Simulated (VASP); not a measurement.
BaTiO3:

```xyz
5
Lattice="2.8632 1.6531 2.3565 -2.8632 1.6531 2.3565 0.0000 -3.3061 2.3565" Properties=species:S:1:pos:R:3 pbc="T T T"
Ba    0.0000    0.0000   -0.0382
Ti    0.0000    0.0000    3.3959
O     0.0000    1.6179    2.4608
O    -1.4011   -0.8089    2.4608
O     1.4011   -0.8089    2.4608
```

| Property | Result |
| --- | --- |
| Program | VASP 6.6.1 |
| Task | relaxation of cell and atoms |
| Functional | PBEsol |
| Potentials or basis | VASP PAW PBE potentials, release 64 (Ba_sv, Ti_sv, O) |
| Cutoff | 600 eV |
| k mesh | 9 × 9 × 9 |
| Occupations | gaussian, width 0.02 eV |
| Spin | no spin polarisation |

At the start: pressure -4.3 GPa; volume 13.38 Å³/atom.

Task: How do energy, volume and symmetry change on relaxing?

Result: Over 12 steps the energy falls by 7.8 meV/atom and the volume is 12.84 Å³/atom (-4.0 %); space group R3m (No. 160, to 0.1 Å) before and after.

The path:
```
step  energy change (eV)  largest force (eV/Å)  pressure (GPa)  volume (Å³)
   1              0.0000                0.0412           -4.35        66.92
   2             -0.0004                0.7016            4.64        63.46
   3             -0.0248                0.3406           -0.07        65.15
   4             -0.0338                0.1786            0.04        64.68
   5             -0.0365                0.1112            0.31        64.21
   6             -0.0378                0.0733           -0.37        64.40
   7             -0.0378                0.0656           -0.51        64.45
   8             -0.0386                0.0333           -0.15        64.31
   9             -0.0387                0.0231            0.00        64.25
  10             -0.0388                0.0151            0.00        64.23
  11             -0.0388                0.0075            0.01        64.21
  12             -0.0388                0.0035           -0.03        64.21
```

Final structure:
```
Ba Ti O
1.0
     2.82818    1.63285    2.31752
    -2.82818    1.63285    2.31752
     0.00000   -3.26570    2.31752
Ba Ti O
1 1 3
Direct
  0.99790 0.99790 0.99790
  0.48581 0.48581 0.48581
  0.50940 0.50940 0.01669
  0.01669 0.50940 0.50940
  0.50940 0.01669 0.50940
```

Caveat: the PAW data sets were made with another functional, which shifts forces and pressure a little.

Timing: the PBEsol cell relaxation behind this (5 atoms in its input) took 20 min on one MPI rank of virtual AMD Turin. Launch command: `mpirun -np 1 vasp_std > vasp.out`. The host was shared, so the time is rough.
